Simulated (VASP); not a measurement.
# TiRh3 (Pm-3m) in VASP: electric field gradients with LDA

Aim: the electric field gradients of TiRh3 with LDA.

Everything below comes from runs of VASP 6.6.1. Logs are shortened: lines on timing, memory, paths and dates and some standing lists are left out, and cuts for length are marked.

## 1. The cell of the first run

The structure is cubic, space group Pm-3m (No. 221). Conventional cell: a = 3.773 Å, b = 3.773 Å, c = 3.773 Å, α = 90.00°, β = 90.00°, γ = 90.00°. Within 3.5 Å of Ti (site symmetry m-3m) lie 12 Rh at 2.67 Å. Within 3.5 Å of Rh (site symmetry 4/mmm) lie 4 Ti at 2.67 Å and 8 Rh at 2.67 Å.

## 2. Electric field gradients, LDA

Input file INCAR:

```
SYSTEM = TiRh3
ALGO     = All            ! electronic algorithm
EDIFF    = 1E-8           ! SCF threshold, eV
ENCUT    = 400            ! plane-wave cutoff, eV
GGA_COMPAT= .FALSE.      
ISEARCH  = 1            
ISIF     = 2              ! what is computed and relaxed
ISMEAR   = -1             ! smearing method
KPAR     = 4            
LASPH    = .TRUE.         ! aspherical terms in the spheres
LCHARG   = .FALSE.        ! write CHGCAR
LEFG     = .TRUE.       
LREAL    = .FALSE.        ! projectors in reciprocal space
LWAVE    = .FALSE.        ! write WAVECAR
NBANDS   = 36             ! bands
NELM     = 300            ! most SCF steps
PREC     = Accurate       ! precision mode
SIGMA    = 0.15           ! smearing width, eV
```

Input file KPOINTS:

```
k-points
0
G
  12 12 12
  0 0 0
```

Input file POSCAR:

```
TiRh3
1.0
    3.7728923154      0.0000000000      0.0000000000
    0.0000000000      3.7728923154      0.0000000000
    0.0000000000      0.0000000000      3.7728923154
Ti Rh
1 3
Direct
    0.0000000000      0.0000000000      0.0000000000
    0.0000000000      0.5000000000      0.5000000000
    0.5000000000      0.0000000000      0.5000000000
    0.5000000000      0.5000000000      0.0000000000
```

Potentials or basis: VASP PAW LDA potentials, release 64 (Ti_sv, Rh_pv).

Command:

```
> cat potpaw_LDA.64/Ti_sv/POTCAR potpaw_LDA.64/Rh_pv/POTCAR > POTCAR
> mpirun -np 4 vasp_std > vasp.out
```

OUTCAR:

```text
SYSTEM = TiRh3
   EDIFF = 1E-8
   ENCUT = 400
   ISIF = 2
   ISMEAR = -1
   LASPH = .TRUE.
   LREAL = .FALSE.
   NELM = 300
   PREC = Accurate

 ion  position               nearest neighbor table
   1  0.000  0.000  0.000-   2 2.67   3 2.67   4 2.67   2 2.67   3 2.67   2 2.67   4 2.67   2 2.67
                             3 2.67   4 2.67   3 2.67   4 2.67
   2  0.000  0.500  0.500-   1 2.67   3 2.67   4 2.67   1 2.67   4 2.67   1 2.67   3 2.67   1 2.67
                             3 2.67   4 2.67   4 2.67   3 2.67
   3  0.500  0.000  0.500-   1 2.67   2 2.67   4 2.67   1 2.67   4 2.67   2 2.67   4 2.67   4 2.67
                             1 2.67   2 2.67   1 2.67   2 2.67
   4  0.500  0.500  0.000-   1 2.67   2 2.67   3 2.67   2 2.67   3 2.67   1 2.67   3 2.67   3 2.67
                             1 2.67   2 2.67   2 2.67   1 2.67

  LATTYP: Found a simple cubic cell.
 ALAT       =     3.7728923154

  Lattice vectors:

 A1 = (   3.7728923154,   0.0000000000,   0.0000000000)
 A2 = (   0.0000000000,   3.7728923154,   0.0000000000)
 A3 = (   0.0000000000,   0.0000000000,   3.7728923154)

Analysis of symmetry for initial positions (statically):
=====================================================================
 Subroutine PRICEL returns:
 Original cell was already a primitive cell.

 Routine SETGRP: Setting up the symmetry group for a
 simple cubic supercell.

 Subroutine GETGRP returns: Found 48 space group operations
 (whereof 48 operations were pure point group operations)
 out of a pool of 48 trial point group operations.

The static configuration has the point symmetry O_h .

Analysis of symmetry for dynamics (positions and initial velocities):
=====================================================================
 Subroutine PRICEL returns:
 Original cell was already a primitive cell.

 Routine SETGRP: Setting up the symmetry group for a
 simple cubic supercell.

 Subroutine GETGRP returns: Found 48 space group operations
 (whereof 48 operations were pure point group operations)
 out of a pool of 48 trial point group operations.

The dynamic configuration has the point symmetry O_h .

 Subroutine INISYM returns: Found 48 space group operations
 (whereof 48 operations are pure point group operations),
 and found     1 'primitive' translations

----------------------------------------------------------------------------------------

                                     Primitive cell

  volume of cell :      53.7061

  direct lattice vectors                    reciprocal lattice vectors
     3.772892315  0.000000000  0.000000000     0.265048646  0.000000000  0.000000000
     0.000000000  3.772892315  0.000000000     0.000000000  0.265048646  0.000000000
     0.000000000  0.000000000  3.772892315     0.000000000  0.000000000  0.265048646

  length of vectors
     3.772892315  3.772892315  3.772892315     0.265048646  0.265048646  0.265048646

  position of ions in fractional coordinates (direct lattice)
     0.000000000  0.000000000  0.000000000
     0.000000000  0.500000000  0.500000000
     0.500000000  0.000000000  0.500000000
     0.500000000  0.500000000  0.000000000

  ion indices of the primitive-cell ions
   primitive index   ion index
                 1           1
                 2           2
                 3           3
                 4           4

----------------------------------------------------------------------------------------

 KPOINTS: k-points

Automatic generation of k-mesh.
 Grid dimensions read from file:
 generate k-points for:   12   12   12

 Generating k-lattice:

  Cartesian coordinates                     Fractional coordinates (reciprocal lattice)
     0.022087387  0.000000000  0.000000000     0.083333333  0.000000000  0.000000000
     0.000000000  0.022087387  0.000000000     0.000000000  0.083333333  0.000000000
     0.000000000  0.000000000  0.022087387     0.000000000  0.000000000  0.083333333

  Length of vectors
     0.022087387  0.022087387  0.022087387

  Shift w.r.t. Gamma in fractional coordinates (k-lattice)
     0.000000000  0.000000000  0.000000000

 Subroutine IBZKPT returns following result:
 ===========================================

 Found     84 irreducible k-points:

 Following reciprocal coordinates:
            Coordinates               Weight
  0.000000  0.000000  0.000000      1.000000
  0.083333  0.000000  0.000000      6.000000
  0.166667  0.000000  0.000000      6.000000
  0.250000  0.000000  0.000000      6.000000
  0.333333  0.000000  0.000000      6.000000
  0.416667  0.000000  0.000000      6.000000
[... 16 lines left out ...]
  0.333333  0.333333  0.000000     12.000000
  0.416667  0.333333  0.000000     24.000000
 [... further k-points ...]
   k-points           NKPTS =     84   k-points in BZ     NKDIM =     84   number of bands    NBANDS=     36
   number of dos      NEDOS =    301   number of ions     NIONS =      4
   total plane-waves  NPLWV =  21952
   dimension x,y,z NGX =    28 NGY =   28 NGZ =   28
   dimension x,y,z NGXF=    56 NGYF=   56 NGZF=   56
   ions per type =               1   3
   NGX,Y,Z   is equivalent  to a cutoff of  12.34, 12.34, 12.34 a.u.
   NGXF,Y,Z  is equivalent  to a cutoff of  24.68, 24.68, 24.68 a.u.
 SYSTEM =  TiRh3
   PREC   = accura    normal or accurate (medium, high low for compatibility)
   ISTART =      0    job   : 0-new  1-cont  2-samecut
   ICHARG =      2    charge: 1-file 2-atom 10-const
   ISPIN  =      1    spin polarized calculation?
   LNONCOLLINEAR =      F non collinear calculations
   LSORBIT =      F    spin-orbit coupling
   LASPH  =      T    aspherical Exc in radial PAW
   ENCUT  =  400.0 eV  29.40 Ry    5.42 a.u.   6.15  6.15  6.15*2*pi/ulx,y,z
   NELM   =    300;   NELMIN=  2; NELMDL= -5     # of ELM steps
   EDIFF  = 0.1E-07   stopping-criterion for ELM
   LREAL  =      F    real-space projection
   EDIFFG = 0.1E-06   stopping-criterion for IOM
   NSW    =      0    number of steps for IOM
   IBRION =     -1    ionic relax: 0-MD 1-quasi-New 2-CG
   NFREE  =      0    steps in history (QN), initial steepest desc. (CG)
   ISIF   =      2    stress and relaxation
   ISYM   =      2    0-nonsym 1-usesym 2-fastsym
   POTIM  = 0.5000    time-step for ionic-motion
   TEBEG  =    0.0;   TEEND  =   0.0 temperature during run
   PSTRESS=    0.0 pullay stress
   NELECT =      57.0000    total number of electrons
   NUPDOWN=      -1.0000    fix difference up-down
   EMIN   =  10.00;   EMAX   =-10.00  energy-range for DOS
   EFERMI =   0.00;   METHOD = LEGACY
   ISMEAR =    -1;   SIGMA  =   0.15  broadening in eV -4-tet -1-fermi 0-gaus
   EFERMI_NEDOS =   21; number of points for ismear=-14 and -15
   IALGO  =     58    algorithm
   IMIX   =      4    mixing-type and parameters
     AMIX     =   0.40;   BMIX     =  1.00
     AMIX_MAG =   1.60;   BMIX_MAG =  1.00
  volume/ion in A,a.u.               =      13.43        90.61
  Fermi-wavevector in a.u.,A,eV,Ry     =   1.669906  3.155665 37.941019  2.788586
  Thomas-Fermi vector in A             =   2.755497
   LORBIT       =      0    0 simple, 1 ext, 2 COOP (PROOUT), +10 PAW based schemes
   GGA     = CA    functional components
   LHFCALC =     F    Hartree Fock is set to
   AEXX    =    0.0000 exact exchange contribution
   IVDW    =     0    specifies the selected vdW correction
   LEPSILON=     F    determine dielectric tensor
   LRPA    =     F    only Hartree local field effects (RPA)
 non-spin polarized calculation
  energy-cutoff  :      400.00
  volume of cell :       53.71
 maximum number of plane-waves:       996
 NGX is ok and might be reduce to    28

 number of electron      57.0000028 magnetization

 Free energy of the ion-electron system (eV)
  ---------------------------------------------------
  ext. energy  EPLUGINS =         0.00000000
  ---------------------------------------------------
  free energy    TOTEN  =       -37.32347849 eV

  energy without entropy =      -37.07593128  energy(sigma->0) =      -37.19970488

 E-fermi :  11.7137     XC(G=0): -14.1479

 val. band max:       11.6920412626   @ k =   0.4167   0.3333   0.3333
 cond. band min:      11.7181132268   @ k =   0.3333   0.3333   0.0833
 fundamental gap:      0.0260719641
 Fermi energy:        11.7136961838

 k-point     1 :       0.0000    0.0000    0.0000
  band No.  band energies     occupation
      1     -44.4928      2.00000
      2     -34.7731      2.00000
      3     -34.7731      2.00000
      4     -34.7731      2.00000
      5     -34.4371      2.00000
      6     -34.4371      2.00000
[... 28 lines left out ...]
     35      15.4010      0.00000
     36      15.4010      0.00000

 k-point     2 :       0.0833    0.0000    0.0000
  band No.  band energies     occupation
      1     -44.4935      2.00000
      2     -34.7684      2.00000
      3     -34.7684      2.00000
      4     -34.7649      2.00000
      5     -34.4394      2.00000
      6     -34.4394      2.00000
[... 28 lines left out ...]
     35      15.1533      0.00000
     36      16.1962      0.00000

 k-point     3 :       0.1667    0.0000    0.0000
  band No.  band energies     occupation
      1     -44.4938      2.00000
      2     -34.7528      2.00000
      3     -34.7528      2.00000
      4     -34.7388      2.00000
      5     -34.4446      2.00000
      6     -34.4446      2.00000
[... 28 lines left out ...]
     35      15.1449      0.00000
     36      17.2837      0.00000
[... 742 lines left out ...]
 k-point    23 :       0.3333    0.3333    0.0000
  band No.  band energies     occupation
      1     -44.4940      2.00000
      2     -34.7326      2.00000
      3     -34.6255      2.00000
      4     -34.6192      2.00000
      5     -34.5406      2.00000
      6     -34.4724      2.00000
[... 28 lines left out ...]
     35      15.4903      0.00000
     36      16.6089      0.00000

 k-point    24 :       0.4167    0.3333    0.0000
  band No.  band energies     occupation
      1     -44.4940      2.00000
      2     -34.7202      2.00000
      3     -34.6637      2.00000
      4     -34.5880      2.00000
      5     -34.5165      2.00000
      6     -34.4793      2.00000
[... 28 lines left out ...]
     35      15.0477      0.00000
     36      17.0003      0.00000

 [... further k-points ...]
[... 5 lines left out ...]
  --------------------------------------------------------------------------------------
  -------------------------------------------------------------------------------------
  Total       -0.1197834     -0.1197834     -0.1197834     -0.0000000     -0.0000000     -0.0000000
  in kB       -3.5734191     -3.5734191     -3.5734191     -0.0000000     -0.0000000     -0.0000000
  external PRESSURE =      -3.5734191 kB  Pullay stress =       0.0000000 kB

 VOLUME and BASIS-vectors are now :
 -----------------------------------------------------------------------------
  energy-cutoff  :      400.00
  volume of cell :       53.71
      direct lattice vectors                 reciprocal lattice vectors
     3.772892315  0.000000000  0.000000000     0.265048646  0.000000000  0.000000000
     0.000000000  3.772892315  0.000000000     0.000000000  0.265048646  0.000000000
     0.000000000  0.000000000  3.772892315     0.000000000  0.000000000  0.265048646

 POSITION                                       TOTAL-FORCE (eV/Angst)
 -----------------------------------------------------------------------------------
      0.00000      0.00000      0.00000         0.000000      0.000000      0.000000
      0.00000      1.88645      1.88645         0.000000      0.000000      0.000000
      1.88645      0.00000      1.88645         0.000000      0.000000      0.000000
      1.88645      1.88645      0.00000         0.000000      0.000000      0.000000
 -----------------------------------------------------------------------------------
    total drift:                                0.000000      0.000000      0.000000

  FREE ENERGIE OF THE ION-ELECTRON SYSTEM (eV)
  ---------------------------------------------------
  free  energy   TOTEN  =       -37.3234784873 eV

  energy  without entropy=      -37.0759315021  energy(sigma->0) =      -37.19970499

 Electric field gradients (V/A^2)
---------------------------------------------------------------------
 ion       V_xx      V_yy      V_zz      V_xy      V_xz      V_yz
---------------------------------------------------------------------
   1      -0.000    -0.000    -0.000    -0.000    -0.000    -0.000
   2     -39.487    19.744    19.744     0.000     0.000     0.000
   3      19.744   -39.487    19.744    -0.000    -0.000     0.000
   4      19.744    19.744   -39.487     0.000     0.000    -0.000
---------------------------------------------------------------------

 Electric field gradients after diagonalization (V/A^2)
 (convention: |V_zz| > |V_xx| > |V_yy|)
----------------------------------------------------------------------
 ion       V_xx      V_yy      V_zz     asymmetry (V_yy - V_xx)/ V_zz
----------------------------------------------------------------------
   1      -0.000    -0.000    -0.000      -0.042
   2      19.744    19.744   -39.487       0.000
   3      19.744    19.744   -39.487       0.000
   4      19.744    19.744   -39.487       0.000
----------------------------------------------------------------------

           NMR quadrupolar parameters

 Cq : quadrupolar parameter    Cq=e*Q*V_zz/h
 eta: asymmetry parameters     (V_yy - V_xx)/ V_zz
 Q  : nuclear electric quadrupole moment in mb (millibarn)
----------------------------------------------------------------------
 ion       Cq(MHz)       eta       Q (mb)
----------------------------------------------------------------------
   1      -0.000      -0.042       1.000
   2      -0.095       0.000       1.000
   3      -0.095       0.000       1.000
   4      -0.095       0.000       1.000
----------------------------------------------------------------------
```

It took 58 s on 4 MPI ranks of Intel Xeon Platinum 8488C (Sapphire Rapids), shared host; peak memory 0.29 GiB.

Results:

```
Free energy                             : -37.3235 eV
Pressure                                : -0.4 GPa
Band gap on the k mesh                  : zero (an odd number of electrons rules out a gap without spin polarisation)
Largest electric field gradient by atom : Ti -0.0; Rh -39.5 V/Å²
```

Electric field gradients, principal values (V/Å²):
| atom | least | middle | greatest (by size) |
| --- | --- | --- | --- |
| 1 Ti | 0.000 | 0.000 | 0.000 |
| 2 Rh | 19.744 | 19.744 | -39.487 |
| 3 Rh | 19.744 | 19.744 | -39.487 |
| 4 Rh | 19.744 | 19.744 | -39.487 |

Caveat: without QUAD_EFG the Cq values of the log hold for a quadrupole moment of 1 mb, not for the nuclei.

The gap in the log of VASP goes by the Fermi energy; the results here count the filled bands.